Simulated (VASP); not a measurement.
# Ge in VASP: single point with PBEsol

Aim: the single point of Ge with PBEsol.

All numbers are computed with VASP 6.6.1; they aren't measurements. Logs are shortened: lines on timing, memory, paths and dates and some standing lists are left out, and cuts for length are marked.

### Step 1. The cell of the first run

The cell holds a slab with vacuum, 9 atoms: a = 4.013 Å, b = 5.676 Å, c = 25.020 Å, α = 90.00°, β = 90.00°, γ = 90.00°.

### Step 2. Single point, PBEsol

INCAR

```
SYSTEM = Ge
  PREC = Accurate
  ENCUT = 520
  EDIFF = 1E-7
  ISMEAR = 0
  SIGMA = 0.1
  LREAL = .FALSE.
  LASPH = .TRUE.
  NELM = 100
  ALGO = Normal
  ISIF = 2
  LWAVE = .FALSE.
  LCHARG = .TRUE.
  LDIPOL = .TRUE.
  IDIPOL = 3
  DIPOL = 0.5 0.5 0.482
  GGA = PS
  LELF = .TRUE.
  LVHAR = .TRUE.
  LVACPOTAV = .TRUE.
  NBANDS = 73
```

KPOINTS

```
Automatic mesh
0
G
  7 5 1
  0 0 0
```

POSCAR

```
Ge
1.0
    4.0133694117      0.0000000000      0.0000000000
    0.0000000000      5.6757614529      0.0000000000
    0.0000000000      0.0000000000     25.0200541176
Ge
9
Direct
    0.5000000000      0.0000000000      0.3397274826
    0.0000000000      0.2500000000      0.3397274826
    0.0000000000      0.5000000000      0.4199305348
    0.5000000000      0.7500000000      0.4199305348
    0.5000000000     -0.0026031556      0.5003137173
    0.0000000000      0.2532388150      0.5027196829
    0.0000000000      0.4246124656      0.5959554839
    0.5000000000      0.7359423821      0.5793478208
    0.0000000000      0.8467867942      0.6405450125
```

Potentials or basis: VASP PAW PBE potentials, release 64 (Ge_d).

Run with:

```bash
cat potpaw_PBE.64/Ge_d/POTCAR > POTCAR
mpirun -np 1 vasp_std > vasp.out
```

OUTCAR:

```text
SYSTEM = Ge
   PREC = Accurate
   ENCUT = 520
   EDIFF = 1E-7
   ISMEAR = 0
   LREAL = .FALSE.
   LASPH = .TRUE.
   NELM = 100
   ISIF = 2
   GGA = PS

 ion  position               nearest neighbor table
   1  0.500  0.000  0.340-   2 2.46   2 2.46   4 2.46
   2  0.000  0.250  0.340-   1 2.46   1 2.46   3 2.46
   3  0.000  0.500  0.420-   4 2.46   4 2.46   2 2.46   6 2.50
   4  0.500  0.750  0.420-   5 2.45   3 2.46   3 2.46   1 2.46
   5  0.500  0.997  0.500-   4 2.45   8 2.47   6 2.48   6 2.48
   6  0.000  0.253  0.503-   5 2.48   5 2.48   3 2.50   7 2.53
   7  0.000  0.425  0.596-   6 2.53   9 2.64   8 2.71   8 2.71
   8  0.500  0.736  0.579-   5 2.47   9 2.60   9 2.60   7 2.71   7 2.71
   9  0.000  0.847  0.641-   8 2.60   8 2.60   7 2.64

  LATTYP: Found a simple orthorhombic cell.
 ALAT       =     4.0133694117
 B/A-ratio  =     1.4142135624
 C/A-ratio  =     6.2341767106

  Lattice vectors:

 A1 = (   4.0133694117,   0.0000000000,   0.0000000000)
 A2 = (   0.0000000000,   5.6757614529,   0.0000000000)
 A3 = (   0.0000000000,   0.0000000000,  25.0200541176)

Analysis of symmetry for initial positions (statically):
=====================================================================
 Subroutine PRICEL returns:
 Original cell was already a primitive cell.

 Routine SETGRP: Setting up the symmetry group for a
 simple orthorhombic supercell.

 Subroutine GETGRP returns: Found  2 space group operations
 (whereof  2 operations were pure point group operations)
 out of a pool of  8 trial point group operations.

The static configuration has the point symmetry C_1h.

Analysis of symmetry for dynamics (positions and initial velocities):
=====================================================================
 Subroutine PRICEL returns:
 Original cell was already a primitive cell.

 Routine SETGRP: Setting up the symmetry group for a
 simple orthorhombic supercell.

 Subroutine GETGRP returns: Found  2 space group operations
 (whereof  2 operations were pure point group operations)
 out of a pool of  8 trial point group operations.

The dynamic configuration has the point symmetry C_1h.

 Subroutine INISYM returns: Found  2 space group operations
 (whereof  2 operations are pure point group operations),
 and found     1 'primitive' translations

----------------------------------------------------------------------------------------

                                     Primitive cell

  volume of cell :     569.9300

  direct lattice vectors                    reciprocal lattice vectors
     4.013369412  0.000000000  0.000000000     0.249167195  0.000000000  0.000000000
     0.000000000  5.675761453  0.000000000     0.000000000  0.176187813  0.000000000
     0.000000000  0.000000000 25.020054118     0.000000000  0.000000000  0.039967939

  length of vectors
     4.013369412  5.675761453 25.020054118     0.249167195  0.176187813  0.039967939

  position of ions in fractional coordinates (direct lattice)
     0.500000000  0.000000000  0.339727483
     0.000000000  0.250000000  0.339727483
     0.000000000  0.500000000  0.419930535
     0.500000000  0.750000000  0.419930535
     0.500000000  0.997396844  0.500313717
     0.000000000  0.253238815  0.502719683
     0.000000000  0.424612466  0.595955484
     0.500000000  0.735942382  0.579347821
     0.000000000  0.846786794  0.640545012

  ion indices of the primitive-cell ions
   primitive index   ion index
                 1           1
                 2           2
                 3           3
                 4           4
                 5           5
                 6           6
                 7           7
                 8           8
                 9           9

----------------------------------------------------------------------------------------

 KPOINTS: Automatic mesh

Automatic generation of k-mesh.
 Grid dimensions read from file:
 generate k-points for:    7    5    1

 Generating k-lattice:

  Cartesian coordinates                     Fractional coordinates (reciprocal lattice)
     0.035595314  0.000000000  0.000000000     0.142857143  0.000000000  0.000000000
     0.000000000  0.035237563  0.000000000     0.000000000  0.200000000  0.000000000
     0.000000000  0.000000000  0.039967939     0.000000000  0.000000000  1.000000000

  Length of vectors
     0.035595314  0.035237563  0.039967939

  Shift w.r.t. Gamma in fractional coordinates (k-lattice)
     0.000000000  0.000000000  0.000000000

 Subroutine IBZKPT returns following result:
 ===========================================

 Found     12 irreducible k-points:

 Following reciprocal coordinates:
            Coordinates               Weight
  0.000000  0.000000  0.000000      1.000000
  0.142857  0.000000  0.000000      2.000000
  0.285714  0.000000  0.000000      2.000000
  0.428571  0.000000  0.000000      2.000000
  0.000000  0.200000  0.000000      2.000000
  0.142857  0.200000  0.000000      4.000000
  0.285714  0.200000  0.000000      4.000000
  0.428571  0.200000  0.000000      4.000000
  0.000000  0.400000  0.000000      2.000000
  0.142857  0.400000  0.000000      4.000000
  0.285714  0.400000  0.000000      4.000000
  0.428571  0.400000  0.000000      4.000000
   k-points           NKPTS =     12   k-points in BZ     NKDIM =     12   number of bands    NBANDS=     73
   number of dos      NEDOS =    301   number of ions     NIONS =      9
   total plane-waves  NPLWV = 241920
   dimension x,y,z NGX =    30 NGY =   42 NGZ =  192
   dimension x,y,z NGXF=    60 NGYF=   84 NGZF=  384
   ions per type =               9
   NGX,Y,Z   is equivalent  to a cutoff of  12.43, 12.30, 12.76 a.u.
   NGXF,Y,Z  is equivalent  to a cutoff of  24.85, 24.60, 25.51 a.u.
 SYSTEM =  Ge
   PREC   = accura    normal or accurate (medium, high low for compatibility)
   ISTART =      0    job   : 0-new  1-cont  2-samecut
   ICHARG =      2    charge: 1-file 2-atom 10-const
   ISPIN  =      1    spin polarized calculation?
   LNONCOLLINEAR =      F non collinear calculations
   LSORBIT =      F    spin-orbit coupling
   LASPH  =      T    aspherical Exc in radial PAW
   ENCUT  =  520.0 eV  38.22 Ry    6.18 a.u.   7.46 10.55 46.52*2*pi/ulx,y,z
   NELM   =    100;   NELMIN=  2; NELMDL= -5     # of ELM steps
   EDIFF  = 0.1E-06   stopping-criterion for ELM
   LREAL  =      F    real-space projection
   EDIFFG = 0.1E-05   stopping-criterion for IOM
   NSW    =      0    number of steps for IOM
   IBRION =     -1    ionic relax: 0-MD 1-quasi-New 2-CG
   NFREE  =      0    steps in history (QN), initial steepest desc. (CG)
   ISIF   =      2    stress and relaxation
   ISYM   =      2    0-nonsym 1-usesym 2-fastsym
   POTIM  = 0.5000    time-step for ionic-motion
   TEBEG  =    0.0;   TEEND  =   0.0 temperature during run
   PSTRESS=    0.0 pullay stress
   NELECT =     126.0000    total number of electrons
   NUPDOWN=      -1.0000    fix difference up-down
   EMIN   =  10.00;   EMAX   =-10.00  energy-range for DOS
   EFERMI =   0.00;   METHOD = LEGACY
   ISMEAR =     0;   SIGMA  =   0.10  broadening in eV -4-tet -1-fermi 0-gaus
   EFERMI_NEDOS =   21; number of points for ismear=-14 and -15
   IALGO  =     38    algorithm
   IMIX   =      4    mixing-type and parameters
     AMIX     =   0.40;   BMIX     =  1.00
     AMIX_MAG =   1.60;   BMIX_MAG =  1.00
  volume/ion in A,a.u.               =      63.33       427.34
  Fermi-wavevector in a.u.,A,eV,Ry     =   0.989900  1.870639 13.332367  0.979901
  Thomas-Fermi vector in A             =   2.121531
   LORBIT       =      0    0 simple, 1 ext, 2 COOP (PROOUT), +10 PAW based schemes
   GGA     = PS    functional components
   LHFCALC =     F    Hartree Fock is set to
   AEXX    =    0.0000 exact exchange contribution
   IVDW    =     0    specifies the selected vdW correction
   LEPSILON=     F    determine dielectric tensor
   LRPA    =     F    only Hartree local field effects (RPA)
 non-spin polarized calculation
 Gauss-broadening in eV      SIGMA  =   0.10
  energy-cutoff  :      520.00
  volume of cell :      569.93
 maximum number of plane-waves:     15403
 NGX is ok and might be reduce to    30

 dipolmoment           0.000000      0.000000      0.015569 electrons x Angstroem

 number of electron     125.9999872 magnetization

 dipolmoment           0.000000      0.000000     -0.029276 electrons x Angstroem

 Free energy of the ion-electron system (eV)
  ---------------------------------------------------
  ext. energy  EPLUGINS =         0.00000000
  ---------------------------------------------------
  free energy    TOTEN  =       -40.47492905 eV

  energy without entropy =      -40.44075525  energy(sigma->0) =      -40.45784215

 E-fermi :  -1.3529     XC(G=0):  -4.3050

 val. band max:       -1.3611875236   @ k =   0.2857   0.2000   0.0000
 cond. band min:      -1.3466625120   @ k =   0.0000   0.2000   0.0000
 fundamental gap:      0.0145250116
 Fermi energy:        -1.3529206974

 k-point     1 :       0.0000    0.0000    0.0000
  band No.  band energies     occupation
      1     -25.8955      2.00000
      2     -25.8846      2.00000
      3     -25.8813      2.00000
      4     -25.8785      2.00000
      5     -25.8718      2.00000
      6     -25.8576      2.00000
[... 65 lines left out ...]
     72       2.2143      0.00000
     73       2.6685      0.00000

 k-point     2 :       0.1429    0.0000    0.0000
  band No.  band energies     occupation
      1     -25.8956      2.00000
      2     -25.8856      2.00000
      3     -25.8839      2.00000
      4     -25.8777      2.00000
      5     -25.8702      2.00000
      6     -25.8569      2.00000
[... 752 lines left out ...]
 k-point    12 :       0.4286    0.4000    0.0000
  band No.  band energies     occupation
      1     -25.8981      2.00000
      2     -25.8883      2.00000
      3     -25.8845      2.00000
      4     -25.8679      2.00000
      5     -25.8663      2.00000
      6     -25.8569      2.00000
[... 65 lines left out ...]
     72       2.9133      0.00000
     73       2.9726      0.00000

------------------------ aborting loop because EDIFF is reached ----------------------------------------

  FORCE on cell =-STRESS in cart. coord.  units (eV):
  Direction    XX          YY          ZZ          XY          YZ          ZX
  --------------------------------------------------------------------------------------
  -------------------------------------------------------------------------------------
  Total       -3.0720813     -4.1704416     -0.1026914      0.0000000     -0.0135645      0.0000000
  in kB       -8.6361817    -11.7238731     -0.2886842      0.0000000     -0.0381324      0.0000000
  external PRESSURE =      -6.8829130 kB  Pullay stress =       0.0000000 kB

 VOLUME and BASIS-vectors are now :
 -----------------------------------------------------------------------------
  energy-cutoff  :      520.00
  volume of cell :      569.93
      direct lattice vectors                 reciprocal lattice vectors
     4.013369412  0.000000000  0.000000000     0.249167195  0.000000000  0.000000000
     0.000000000  5.675761453  0.000000000     0.000000000  0.176187813  0.000000000
     0.000000000  0.000000000 25.020054118     0.000000000  0.000000000  0.039967939

 POSITION                                       TOTAL-FORCE (eV/Angst)
 -----------------------------------------------------------------------------------
      2.00668      0.00000      8.50000         0.000000      0.185983     -0.016530
      0.00000      1.41894      8.50000         0.000000     -0.169447      0.053199
      0.00000      2.83788     10.50668         0.000000     -0.273760      0.038247
      2.00668      4.25682     10.50668         0.000000      0.255860     -0.084214
      2.00668      5.66099     12.51788         0.000000      0.001582     -0.004540
      0.00000      1.43732     12.57807         0.000000      0.000632      0.006187
      0.00000      2.41000     14.91084         0.000000     -0.007594      0.001751
      2.00668      4.17703     14.49531         0.000000     -0.004062     -0.007334
      0.00000      4.80616     16.02647         0.000000      0.010806      0.013234
 -----------------------------------------------------------------------------------
    total drift:                                0.000000     -0.002512     -0.006293

  FREE ENERGIE OF THE ION-ELECTRON SYSTEM (eV)
  ---------------------------------------------------
  free  energy   TOTEN  =       -40.4749290493 eV

  energy  without entropy=      -40.4407552482  energy(sigma->0) =      -40.45784215

 vacuum level on the upper side and lower side of the slab         3.164         3.397
```

Wall time 46 min (1 thread of AMD EPYC, shared host); peak memory 0.69 GiB.

Results:

| Item | Value |
| --- | --- |
| Free energy | -40.4749 eV |
| Largest force | 0.276 eV/Å |
| Band gap on the k mesh | zero (bands 63 and 64 overlap by 0.30 eV) |

Forces on the atoms (eV/Å):
```
Ge   0.000  0.186 -0.017
Ge   0.000 -0.169  0.053
Ge   0.000 -0.274  0.038
Ge   0.000  0.256 -0.084
Ge   0.000  0.002 -0.005
Ge   0.000  0.001  0.006
Ge   0.000 -0.008  0.002
Ge   0.000 -0.004 -0.007
Ge   0.000  0.011  0.013
```

Caveat: the PAW data sets were made with another functional, which shifts forces and pressure a little.
